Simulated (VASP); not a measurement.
# TiSi16 (a cell with a defect) in VASP: notebook

The runs below take TiSi16 (a cell with a defect) through single point, relaxation of the atoms, with PBEsol.

Program: VASP 6.6.1. These are calculated values, not measurements. Logs are shortened: lines on timing, memory, paths and dates and some standing lists are left out, and cuts for length are marked.

**1. The cell of the first run**

The cell holds a defect, 17 atoms: a = 7.679 Å, b = 7.679 Å, c = 7.679 Å, α = 60.00°, β = 60.00°, γ = 60.00°.

**2. Single point, PBEsol**

The input, INCAR:

```
SYSTEM = TiSi16
PREC = Accurate
ENCUT = 520
EDIFF = 1E-6
ISMEAR = 0
SIGMA = 0.02
LREAL = Auto
LASPH = .True.
NELM = 80
ALGO = Normal
ISIF = 2
LWAVE = .False.
LCHARG = .False.
GGA = PS
NBANDS = 52
```

The input, KPOINTS:

```
regular mesh
0
Gamma
  2 2 2
  0 0 0
```

The input, POSCAR:

```
TiSi16
1.0
    0.0000000000      5.4300000000      5.4300000000
    5.4300000000      0.0000000000      5.4300000000
    5.4300000000      5.4300000000      0.0000000000
Si Ti
16 1
Direct
   -0.0150987367      0.0027313401      0.0075030497
    0.1198790886      0.1263276592      0.1297834090
    0.0027846031     -0.0068815225      0.5030013592
    0.1233665169      0.1258936474      0.6239787267
    0.0007852202      0.5002897259     -0.0021095303
    0.1196479044      0.6224476630      0.1309631313
    0.0038381514      0.4996967079      0.5036302944
    0.1275250507      0.6225909050      0.6274028506
    0.5022220900      0.0043298029      0.0026415649
    0.6213701832      0.1278002796      0.1225851139
    0.5072858261      0.0022047760      0.4858774944
    0.6295914492      0.1262623576      0.6204462973
    0.5023817575      0.4899825263      0.0021903437
    0.6270198364      0.6225282122      0.1271022237
    0.4980018977      0.5002078092      0.5008745190
    0.6312616701      0.6220107432      0.6198764351
    0.3732640911      0.8757939671      0.8738777173
```

Potentials or basis: VASP PAW PBE potentials, release 64 (Si, Ti_sv).

On the command line:

```bash
$ cat potpaw_PBE.64/Si/POTCAR potpaw_PBE.64/Ti_sv/POTCAR > POTCAR
$ mpirun -np 1 vasp_std > vasp.out
```

OUTCAR:

```text
SYSTEM = TiSi16
   PREC = Accurate
   ENCUT = 520
   EDIFF = 1E-6
   ISMEAR = 0
   LREAL = Auto
   LASPH = .True.
   NELM = 80
   ISIF = 2
   GGA = PS

 ion  position               nearest neighbor table
   1  0.985  0.003  0.008-  10 2.28   6 2.38   2 2.39   4 2.41  17 2.44
   2  0.120  0.126  0.130-   3 2.34   5 2.35   1 2.39   9 2.40  17 2.75
   3  0.003  0.993  0.503-   8 2.32  12 2.34   2 2.34   4 2.35
   4  0.123  0.126  0.624-   7 2.34   3 2.35   1 2.41  11 2.41  17 2.71
   5  0.001  0.500  0.998-   8 2.32  14 2.34   2 2.35   6 2.35
   6  0.120  0.622  0.131-   7 2.34   5 2.35   1 2.38  13 2.40  17 2.75
   7  0.004  0.500  0.504-   8 2.32  16 2.34   6 2.34   4 2.34
   8  0.128  0.623  0.627-   7 2.32  15 2.32   5 2.32   3 2.32
   9  0.502  0.004  0.003-  10 2.27  14 2.39  12 2.40   2 2.40  17 2.42
  10  0.621  0.128  0.123-  13 2.27   9 2.27  11 2.28   1 2.28
  11  0.507  0.002  0.486-  10 2.28  16 2.38  12 2.39   4 2.41  17 2.43
  12  0.630  0.126  0.620-   3 2.34  15 2.35  11 2.39   9 2.40  17 2.75
  13  0.502  0.490  0.002-  10 2.27  14 2.40  16 2.40   6 2.40  17 2.42
  14  0.627  0.623  0.127-   5 2.34  15 2.34   9 2.39  13 2.40  17 2.75
  15  0.498  0.500  0.501-   8 2.32  14 2.34  12 2.35  16 2.35
  16  0.631  0.622  0.620-   7 2.34  15 2.35  11 2.38  13 2.40  17 2.76
  17  0.373  0.876  0.874-  13 2.42   9 2.42  11 2.43   1 2.44   4 2.71   2 2.75  12 2.75  14 2.75
                             6 2.75  16 2.76

  LATTYP: Found a face centered cubic cell.
 ALAT       =    10.8600000000

  Lattice vectors:

 A1 = (   0.0000000000,   5.4300000000,   5.4300000000)
 A2 = (   5.4300000000,   0.0000000000,   5.4300000000)
 A3 = (   5.4300000000,   5.4300000000,   0.0000000000)

Analysis of symmetry for initial positions (statically):
=====================================================================
 Subroutine PRICEL returns:
 Original cell was already a primitive cell.

 Routine SETGRP: Setting up the symmetry group for a
 face centered cubic supercell.

 Subroutine GETGRP returns: Found  1 space group operations
 (whereof  1 operations were pure point group operations)
 out of a pool of 48 trial point group operations.

The static configuration has the point symmetry C_1 .

Analysis of symmetry for dynamics (positions and initial velocities):
=====================================================================
 Subroutine PRICEL returns:
 Original cell was already a primitive cell.

 Routine SETGRP: Setting up the symmetry group for a
 face centered cubic supercell.

 Subroutine GETGRP returns: Found  1 space group operations
 (whereof  1 operations were pure point group operations)
 out of a pool of 48 trial point group operations.

[... 122 lines left out ...]
   TEBEG  =    0.0;   TEEND  =   0.0 temperature during run
   PSTRESS=    0.0 pullay stress
   NELECT =      76.0000    total number of electrons
   NUPDOWN=      -1.0000    fix difference up-down
   EMIN   =  10.00;   EMAX   =-10.00  energy-range for DOS
   EFERMI =   0.00;   METHOD = LEGACY
   ISMEAR =     0;   SIGMA  =   0.02  broadening in eV -4-tet -1-fermi 0-gaus
   EFERMI_NEDOS =   21; number of points for ismear=-14 and -15
   IALGO  =     38    algorithm
   IMIX   =      4    mixing-type and parameters
     AMIX     =   0.40;   BMIX     =  1.00
     AMIX_MAG =   1.60;   BMIX_MAG =  1.00
  volume/ion in A,a.u.               =      18.84       127.11
  Fermi-wavevector in a.u.,A,eV,Ry     =   1.013607  1.915439 13.978610  1.027399
  Thomas-Fermi vector in A             =   2.146786
   LORBIT       =      0    0 simple, 1 ext, 2 COOP (PROOUT), +10 PAW based schemes
   GGA     = PS    functional components
   LHFCALC =     F    Hartree Fock is set to
   AEXX    =    0.0000 exact exchange contribution
   IVDW    =     0    specifies the selected vdW correction
   LEPSILON=     F    determine dielectric tensor
   LRPA    =     F    only Hartree local field effects (RPA)
 non-spin polarized calculation
 Gauss-broadening in eV      SIGMA  =   0.02
  energy-cutoff  :      520.00
  volume of cell :      320.21
 maximum number of plane-waves:      8646
 NGX is ok and might be reduce to    60

 number of electron      75.9999999 magnetization

 Free energy of the ion-electron system (eV)
  ---------------------------------------------------
  ext. energy  EPLUGINS =         0.00000000
  ---------------------------------------------------
  free energy    TOTEN  =       -98.31766403 eV

  energy without entropy =      -98.31473496  energy(sigma->0) =      -98.31619950

 E-fermi :   6.8114     XC(G=0):  -9.8813

 val. band max:        6.8063415439   @ k =   0.5000   0.5000   0.5000
 cond. band min:       6.8159838121   @ k =   0.0000   0.5000   0.0000
 fundamental gap:      0.0096422682
 Fermi energy:         6.8114024618

 k-point     1 :       0.0000    0.0000    0.0000
  band No.  band energies     occupation
      1     -49.7325      2.00000
      2     -26.2230      2.00000
      3     -26.2090      2.00000
      4     -26.1956      2.00000
      5      -5.7876      2.00000
      6      -3.5553      2.00000
[... 413 lines left out ...]
     49       9.7686      0.00000
     50      10.4309      0.00000
 [bands above 50 left out]

------------------------ aborting loop because EDIFF is reached ----------------------------------------

  FORCE on cell =-STRESS in cart. coord.  units (eV):
  Direction    XX          YY          ZZ          XY          YZ          ZX
  --------------------------------------------------------------------------------------
  -------------------------------------------------------------------------------------
  Total        4.0303967      4.3391173      4.0581376     -0.0598446     -0.0607338     -0.1923732
  in kB       20.1664241     21.7111331     20.3052276     -0.2994375     -0.3038867     -0.9625551
  external PRESSURE =      20.7275949 kB  Pullay stress =       0.0000000 kB

 VOLUME and BASIS-vectors are now :
 -----------------------------------------------------------------------------
  energy-cutoff  :      520.00
  volume of cell :      320.21
      direct lattice vectors                 reciprocal lattice vectors
     0.000000000  5.430000000  5.430000000    -0.092081031  0.092081031  0.092081031
     5.430000000  0.000000000  5.430000000     0.092081031 -0.092081031  0.092081031
     5.430000000  5.430000000  0.000000000     0.092081031  0.092081031 -0.092081031

 POSITION                                       TOTAL-FORCE (eV/Angst)
 -----------------------------------------------------------------------------------
      0.05557      5.38876      5.36285         0.001202     -0.000690     -0.000535
      1.39068      1.35567      1.33690         0.000492      0.000468     -0.002133
      8.12393      2.74642      5.40775        -0.002099      0.001235     -0.002677
      4.07181      4.05808      1.35348        -0.002595      0.005210      0.000649
      8.13512      5.42281      2.72084        -0.001047     -0.000845      0.000827
      4.09102      1.36082      4.02958        -0.000050      0.000109      0.004527
[... 9 lines left out ...]
      6.74345      6.79368      6.80527         0.002714     -0.002318     -0.001677
      9.50072      6.77198      6.78239        -0.003154     -0.000548      0.000677
 -----------------------------------------------------------------------------------
    total drift:                                0.000355      0.008038      0.008945

  FREE ENERGIE OF THE ION-ELECTRON SYSTEM (eV)
  ---------------------------------------------------
  free  energy   TOTEN  =       -98.3176640327 eV

  energy  without entropy=      -98.3147349633  energy(sigma->0) =      -98.31619950
```

OSZICAR:

```text
N       E                     dE             d eps       ncg     rms          rms(c)
DAV:   1     0.334695461335E+03    0.33470E+03   -0.30835E+04   848   0.126E+03
DAV:   2    -0.648583168330E+02   -0.39955E+03   -0.38152E+03   964   0.246E+02
DAV:   3    -0.990064895568E+02   -0.34148E+02   -0.33091E+02  1200   0.657E+01
DAV:   4    -0.101513170614E+03   -0.25067E+01   -0.24709E+01  1296   0.151E+01
DAV:   5    -0.101579266694E+03   -0.66096E-01   -0.66001E-01  1088   0.222E+00    0.192E+01
DAV:   6    -0.100478014182E+03    0.11013E+01   -0.16279E+01  1144   0.194E+01    0.145E+01
DAV:   7    -0.992186470793E+02    0.12594E+01   -0.21070E+01  1136   0.229E+01    0.953E+00
DAV:   8    -0.984354405748E+02    0.78321E+00   -0.15043E+00  1016   0.565E+00    0.298E+00
DAV:   9    -0.983172382901E+02    0.11820E+00   -0.51024E-01  1288   0.297E+00    0.567E-01
DAV:  10    -0.983171345368E+02    0.10375E-03   -0.25713E-02  1044   0.585E-01    0.383E-01
DAV:  11    -0.983179405329E+02   -0.80600E-03   -0.41524E-03  1112   0.254E-01    0.233E-01
DAV:  12    -0.983176447521E+02    0.29578E-03   -0.14366E-03  1104   0.200E-01    0.559E-02
DAV:  13    -0.983176647088E+02   -0.19957E-04   -0.14295E-04  1072   0.497E-02    0.176E-02
DAV:  14    -0.983176634695E+02    0.12393E-05   -0.16912E-05  1064   0.195E-02    0.692E-03
DAV:  15    -0.983176640327E+02   -0.56322E-06   -0.14658E-06   664   0.548E-03
   1 F= -.98317664E+02 E0= -.98316199E+02  d E =-.292907E-02
```

Wall time 5.6 min (1 thread of Intel Xeon Platinum 8259CL at 2.50GHz (Skylake/Cascade Lake), shared host); peak memory 0.49 GiB.

What came out:

* Free energy: -98.3177 eV
* Pressure: 2.1 GPa
* Largest force: 0.006 eV/Å
* Band gap on the k mesh: zero (bands 38 and 39 overlap by 0.38 eV)

Forces in eV/Å, atoms in the order of the input:
```
Si   0.001 -0.001 -0.001
Si   0.000  0.000 -0.002
Si  -0.002  0.001 -0.003
Si  -0.003  0.005  0.001
Si  -0.001 -0.001  0.001
Si   0.000  0.000  0.005
Si   0.004  0.001  0.002
Si   0.000  0.001  0.001
Si   0.001  0.002  0.003
Si  -0.003  0.000  0.000
Si   0.002 -0.003  0.004
Si  -0.002  0.000 -0.001
Si   0.000  0.001 -0.004
Si   0.001 -0.004 -0.002
Si   0.002  0.000 -0.002
Si   0.003 -0.002 -0.002
Ti  -0.003 -0.001  0.001
```

Stress tensor (GPa, compression positive):
```
 2.02 -0.03 -0.10
-0.03  2.17 -0.03
-0.10 -0.03  2.03
```

Levels at points of the mesh, in eV from the Fermi level:
```tsv
k point	band 34	band 35	band 36	band 37	band 38	band 39	band 40	band 41	band 42	band 43
(0.00, 0.00, 0.00)	-0.94	-0.94	-0.94	-0.40	-0.37	-0.34	-0.14	-0.09	0.23	0.85
(0.50, 0.00, 0.00)	-1.92	-1.30	-1.28	-0.25	0.04	0.06	0.44	0.45	0.78	1.24
(0.00, 0.50, 0.00)	-1.92	-1.29	-1.29	-0.28	0.00	0.06	0.44	0.46	0.82	1.22
(0.00, 0.00, 0.50)	-1.92	-1.30	-1.28	-0.26	0.04	0.06	0.44	0.45	0.78	1.23
(0.50, 0.50, 0.50)	-1.92	-1.29	-1.29	-0.27	-0.01	0.06	0.45	0.46	0.82	1.22
(0.50, 0.50, 0.00)	-1.93	-1.93	-1.81	-0.70	-0.04	0.59	0.60	1.10	1.34	1.75
(0.00, 0.50, 0.50)	-1.93	-1.93	-1.80	-0.70	-0.04	0.59	0.60	1.10	1.34	1.75
(0.50, 0.00, 0.50)	-1.92	-1.92	-1.82	-0.71	-0.03	0.58	0.63	1.10	1.32	1.78
```

Caveat: the k points lie up to 0.50 Å⁻¹ apart; the PAW data sets were made with another functional, which shifts forces and pressure a little.

[end of part 1 of 2]

The gap in the log of VASP goes by the Fermi energy; the results here count the filled bands.